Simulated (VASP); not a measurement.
# ZnSe in VASP: further runs

ZnSe is run at these levels: PBE+D3(BJ); tasks: single point.

All numbers are computed with VASP 6.6.1; they aren't measurements. Logs are shortened: lines on timing, memory, paths and dates and some standing lists are left out, and cuts for length are marked.

### Step 1. The cell of the first run

The cell holds a slab with vacuum, 4 atoms: a = 4.065 Å, b = 4.065 Å, c = 18.012 Å, α = 90.00°, β = 90.00°, γ = 120.00°.

### Step 2. Single point, PBE+D3(BJ)

INCAR

```
PREC = Accurate
ENCUT = 400
EDIFF = 1E-6
ISMEAR = 0
SIGMA = 0.05
LREAL = False
LASPH = True
NELM = 120
ALGO = Normal
ISIF = 2
LWAVE = False
LCHARG = False
LDIPOL = True
IDIPOL = 3
DIPOL = 0.5 0.5 0.407
GGA = PE
IVDW = 12
NBANDS = 26
GGA_COMPAT = False
NELMDL = -8
```

KPOINTS

```
regular mesh
0
Gamma
  9 9 1
```

POSCAR

```
ZnSe
1.0
    4.0653987105      0.0000000000      0.0000000000
   -2.0326993553      3.5207385598      0.0000000000
    0.0000000000      0.0000000000     18.0124956059
Zn Se
2 2
Direct
    0.3333333333      0.6666666667      0.2640526836
    0.6666666667      0.3333333333      0.5641914273
    0.6666666667      0.3333333333      0.2498265703
    0.3333333333      0.6666666667      0.5499653141
```

Potentials or basis: VASP PAW PBE potentials, release 64 (Zn, Se).

Run with:

```console
> cat potpaw_PBE.64/Zn/POTCAR potpaw_PBE.64/Se/POTCAR > POTCAR
> mpirun -np 1 vasp_std > vasp.out
```

OUTCAR:

```text
PREC = Accurate
   ENCUT = 400
   EDIFF = 1E-6
   ISMEAR = 0
   LREAL = False
   LASPH = True
   NELM = 120
   ISIF = 2
   GGA = PE
   IVDW = 12
   NELMDL = -8
 IVDW          = 12

 ion  position               nearest neighbor table
   1  0.333  0.667  0.264-   3 2.36   3 2.36   3 2.36
   2  0.667  0.333  0.564-   4 2.36   4 2.36   4 2.36
   3  0.667  0.333  0.250-   1 2.36   1 2.36   1 2.36
   4  0.333  0.667  0.550-   2 2.36   2 2.36   2 2.36

  LATTYP: Found a hexagonal cell.
 ALAT       =     4.0653987105
 C/A-ratio  =     4.4306836521

  Lattice vectors:

 A1 = (   4.0653987105,   0.0000000000,   0.0000000000)
 A2 = (  -2.0326993553,   3.5207385598,   0.0000000000)
 A3 = (   0.0000000000,   0.0000000000,  18.0124956059)

Analysis of symmetry for initial positions (statically):
=====================================================================
 Subroutine PRICEL returns:
 Original cell was already a primitive cell.

 Routine SETGRP: Setting up the symmetry group for a
 hexagonal supercell.

 Subroutine GETGRP returns: Found  6 space group operations
 (whereof  6 operations were pure point group operations)
 out of a pool of 24 trial point group operations.

The static configuration has the point symmetry C_3v.

Analysis of symmetry for dynamics (positions and initial velocities):
=====================================================================
 Subroutine PRICEL returns:
 Original cell was already a primitive cell.

 Routine SETGRP: Setting up the symmetry group for a
 hexagonal supercell.

 Subroutine GETGRP returns: Found  6 space group operations
 (whereof  6 operations were pure point group operations)
 out of a pool of 24 trial point group operations.

The dynamic configuration has the point symmetry C_3v.

 Subroutine INISYM returns: Found  6 space group operations
 (whereof  6 operations are pure point group operations),
 and found     1 'primitive' translations

----------------------------------------------------------------------------------------

                                     Primitive cell

  volume of cell :     257.8166

  direct lattice vectors                    reciprocal lattice vectors
     4.065398711  0.000000000  0.000000000     0.245978334  0.142015657  0.000000000
    -2.032699355  3.520738560  0.000000000     0.000000000  0.284031314  0.000000000
     0.000000000  0.000000000 18.012495606     0.000000000  0.000000000  0.055517016

  length of vectors
     4.065398711  4.065398711 18.012495606     0.284031314  0.284031314  0.055517016

  position of ions in fractional coordinates (direct lattice)
     0.333333333  0.666666667  0.264052684
     0.666666667  0.333333333  0.564191427
     0.666666667  0.333333333  0.249826570
     0.333333333  0.666666667  0.549965314

  ion indices of the primitive-cell ions
   primitive index   ion index
                 1           1
                 2           2
                 3           3
                 4           4

----------------------------------------------------------------------------------------

 KPOINTS: regular mesh

Automatic generation of k-mesh.
 Grid dimensions read from file:
 generate k-points for:    9    9    1

 Generating k-lattice:

  Cartesian coordinates                     Fractional coordinates (reciprocal lattice)
     0.027330926  0.015779517  0.000000000     0.111111111  0.000000000  0.000000000
     0.000000000  0.031559035  0.000000000     0.000000000  0.111111111  0.000000000
     0.000000000  0.000000000  0.055517016     0.000000000  0.000000000  1.000000000

  Length of vectors
     0.031559035  0.031559035  0.055517016

  Shift w.r.t. Gamma in fractional coordinates (k-lattice)
     0.000000000  0.000000000  0.000000000

 Subroutine IBZKPT returns following result:
 ===========================================

 Found     12 irreducible k-points:

 Following reciprocal coordinates:
            Coordinates               Weight
  0.000000  0.000000  0.000000      1.000000
  0.111111 -0.000000  0.000000      6.000000
  0.222222  0.000000  0.000000      6.000000
  0.333333 -0.000000  0.000000      6.000000
  0.444444  0.000000  0.000000      6.000000
  0.111111  0.111111  0.000000      6.000000
  0.222222  0.111111  0.000000     12.000000
  0.333333  0.111111  0.000000     12.000000
  0.444444  0.111111  0.000000      6.000000
  0.222222  0.222222  0.000000      6.000000
  0.333333  0.222222  0.000000     12.000000
  0.333333  0.333333  0.000000      2.000000
   k-points           NKPTS =     12   k-points in BZ     NKDIM =     12   number of bands    NBANDS=     26
   number of dos      NEDOS =    301   number of ions     NIONS =      4
   total plane-waves  NPLWV =  94080
   dimension x,y,z NGX =    28 NGY =   28 NGZ =  120
   dimension x,y,z NGXF=    56 NGYF=   56 NGZF=  240
   ions per type =               2   2
   NGX,Y,Z   is equivalent  to a cutoff of  11.45, 11.45, 11.08 a.u.
   NGXF,Y,Z  is equivalent  to a cutoff of  22.90, 22.90, 22.15 a.u.
 SYSTEM =  unknown system
   PREC   = accura    normal or accurate (medium, high low for compatibility)
   ISTART =      0    job   : 0-new  1-cont  2-samecut
   ICHARG =      2    charge: 1-file 2-atom 10-const
   ISPIN  =      1    spin polarized calculation?
   LNONCOLLINEAR =      F non collinear calculations
   LSORBIT =      F    spin-orbit coupling
   LASPH  =      T    aspherical Exc in radial PAW
   ENCUT  =  400.0 eV  29.40 Ry    5.42 a.u.   6.63  6.63 29.37*2*pi/ulx,y,z
   NELM   =    120;   NELMIN=  2; NELMDL= -8     # of ELM steps
   EDIFF  = 0.1E-05   stopping-criterion for ELM
   LREAL  =      F    real-space projection
   EDIFFG = 0.1E-04   stopping-criterion for IOM
   NSW    =      0    number of steps for IOM
   IBRION =     -1    ionic relax: 0-MD 1-quasi-New 2-CG
   NFREE  =      0    steps in history (QN), initial steepest desc. (CG)
   ISIF   =      2    stress and relaxation
   ISYM   =      2    0-nonsym 1-usesym 2-fastsym
   POTIM  = 0.5000    time-step for ionic-motion
   TEBEG  =    0.0;   TEEND  =   0.0 temperature during run
   PSTRESS=    0.0 pullay stress
   NELECT =      36.0000    total number of electrons
   NUPDOWN=      -1.0000    fix difference up-down
   EMIN   =  10.00;   EMAX   =-10.00  energy-range for DOS
   EFERMI =   0.00;   METHOD = LEGACY
   ISMEAR =     0;   SIGMA  =   0.05  broadening in eV -4-tet -1-fermi 0-gaus
   EFERMI_NEDOS =   21; number of points for ismear=-14 and -15
   IALGO  =     38    algorithm
   IMIX   =      4    mixing-type and parameters
     AMIX     =   0.40;   BMIX     =  1.00
     AMIX_MAG =   1.60;   BMIX_MAG =  1.00
  volume/ion in A,a.u.               =      64.45       434.96
  Fermi-wavevector in a.u.,A,eV,Ry     =   0.849321  1.604985  9.814519  0.721347
  Thomas-Fermi vector in A             =   1.965124
   LORBIT       =      0    0 simple, 1 ext, 2 COOP (PROOUT), +10 PAW based schemes
   GGA     = PE    functional components
   LHFCALC =     F    Hartree Fock is set to
   AEXX    =    0.0000 exact exchange contribution
   IVDW    =    12    specifies the selected vdW correction
   LEPSILON=     F    determine dielectric tensor
   LRPA    =     F    only Hartree local field effects (RPA)
 non-spin polarized calculation
 Gauss-broadening in eV      SIGMA  =   0.05
  energy-cutoff  :      400.00
  volume of cell :      257.82
 maximum number of plane-waves:      4763
 NGX is ok and might be reduce to    28
   NGX = 13   NGY = 13   NGZ = 59

 number of electron      36.0000000 magnetization

 dipolmoment           0.000000      0.000000     -0.086650 electrons x Angstroem

 Free energy of the ion-electron system (eV)
  ---------------------------------------------------
  ext. energy  EPLUGINS =         0.00000000
  ---------------------------------------------------
  free energy    TOTEN  =       -11.09487013 eV

  energy without entropy =      -11.09487013  energy(sigma->0) =      -11.09487013

 E-fermi :  -2.9406     XC(G=0):  -4.2677

 val. band max:       -3.1567462694   @ k =   0.0000   0.0000   0.0000
 cond. band min:      -1.8299458355   @ k =   0.0000   0.0000   0.0000
 fundamental gap:      1.3268004340
 Fermi energy:        -2.9405812394

 k-point     1 :       0.0000    0.0000    0.0000
  band No.  band energies     occupation
      1     -15.9376      2.00000
      2     -15.3836      2.00000
      3     -10.0392      2.00000
      4     -10.0392      2.00000
      5      -9.6004      2.00000
      6      -9.6004      2.00000
[... 18 lines left out ...]
     25       2.9440      0.00000
     26       3.3752      0.00000

 k-point     2 :       0.1111   -0.0000    0.0000
  band No.  band energies     occupation
      1     -15.8760      2.00000
      2     -15.3219      2.00000
      3     -10.0372      2.00000
      4     -10.0129      2.00000
      5      -9.6147      2.00000
      6      -9.6014      2.00000
[... 18 lines left out ...]
     25       3.2612      0.00000
     26       3.4188      0.00000

 k-point     3 :       0.2222    0.0000    0.0000
  band No.  band energies     occupation
      1     -15.7121      2.00000
      2     -15.1580      2.00000
      3     -10.0173      2.00000
      4      -9.9434      2.00000
      5      -9.6459      2.00000
      6      -9.6038      2.00000
[... 224 lines left out ...]
 k-point    11 :       0.3333    0.2222    0.0000
  band No.  band energies     occupation
      1     -15.3070      2.00000
      2     -14.7528      2.00000
      3      -9.8766      2.00000
      4      -9.7544      2.00000
      5      -9.6893      2.00000
      6      -9.6214      2.00000
[... 18 lines left out ...]
     25       4.4500      0.00000
     26       4.7287      0.00000

 k-point    12 :       0.3333    0.3333    0.0000
  band No.  band energies     occupation
      1     -15.2686      2.00000
      2     -14.7144      2.00000
      3      -9.8536      2.00000
      4      -9.7487      2.00000
      5      -9.6900      2.00000
      6      -9.6303      2.00000
[... 18 lines left out ...]
     25       4.6233      0.00000
     26       4.9425      0.00000

------------------------ aborting loop because EDIFF is reached ----------------------------------------

 vacuum level on the upper side and lower side of the slab       (xc-potential included)        -0.681         0.335

 Edisp (eV)   -0.61716

 E8    (eV) :    -0.2635

  FORCE on cell =-STRESS in cart. coord.  units (eV):
  Direction    XX          YY          ZZ          XY          YZ          ZX
  --------------------------------------------------------------------------------------
  -------------------------------------------------------------------------------------
  Total       0.01178     0.01178    -0.48373    -0.00000     0.00000    -0.00000
  in kB       0.07319     0.07319    -3.00612    -0.00000     0.00000    -0.00000
  external pressure =       -0.95 kB  Pullay stress =        0.00 kB

 VOLUME and BASIS-vectors are now :
 -----------------------------------------------------------------------------
  energy-cutoff  :      400.00
  volume of cell :      257.82
      direct lattice vectors                 reciprocal lattice vectors
     4.065398711  0.000000000  0.000000000     0.245978334  0.142015657  0.000000000
    -2.032699355  3.520738560  0.000000000     0.000000000  0.284031314  0.000000000
     0.000000000  0.000000000 18.012495606     0.000000000  0.000000000  0.055517016

 POSITION                                       TOTAL-FORCE (eV/Angst)
 -----------------------------------------------------------------------------------
     -0.00000      2.34716      4.75625         0.000000     -0.000000      0.045362
      2.03270      1.17358     10.16250        -0.000000      0.000000     -0.019184
      2.03270      1.17358      4.50000         0.000000     -0.000000      0.018297
     -0.00000      2.34716      9.90625         0.000000      0.000000     -0.044475
 -----------------------------------------------------------------------------------
    total drift:                                0.000000      0.000000      0.001823

  FREE ENERGIE OF THE ION-ELECTRON SYSTEM (eV)
  ---------------------------------------------------
  free  energy   TOTEN  =       -11.7120272470 eV

  energy  without entropy=      -11.7120272470  energy(sigma->0) =      -11.71202725

 vacuum level on the upper side and lower side of the slab         1.774         2.844
```

Wall time 66 s (1 thread of Intel Xeon Platinum 8559C (Emerald Rapids), shared host); peak memory 0.32 GiB.

What came out:

```yaml
Free_energy: -11.7120 eV
Largest_force: 0.045 eV/Å
Band_gap_on_the_k_mesh: 1.33 eV
Dispersion_energy_per_atom: -0.154 eV
```

Forces on the atoms (eV/Å):
```
Zn   0.000  0.000  0.045
Zn   0.000  0.000 -0.019
Se   0.000  0.000  0.018
Se   0.000  0.000 -0.044
```

Levels at points of the mesh, in eV from the valence-band top:
```
           k point  band 15  band 16  band 17  band 18  band 19  band 20  band 21  band 22
(0.00, 0.00, 0.00)    -0.55    -0.55     0.00     0.00     1.33     1.90     4.43     5.29
```

(Continued in part 2 of 2.)
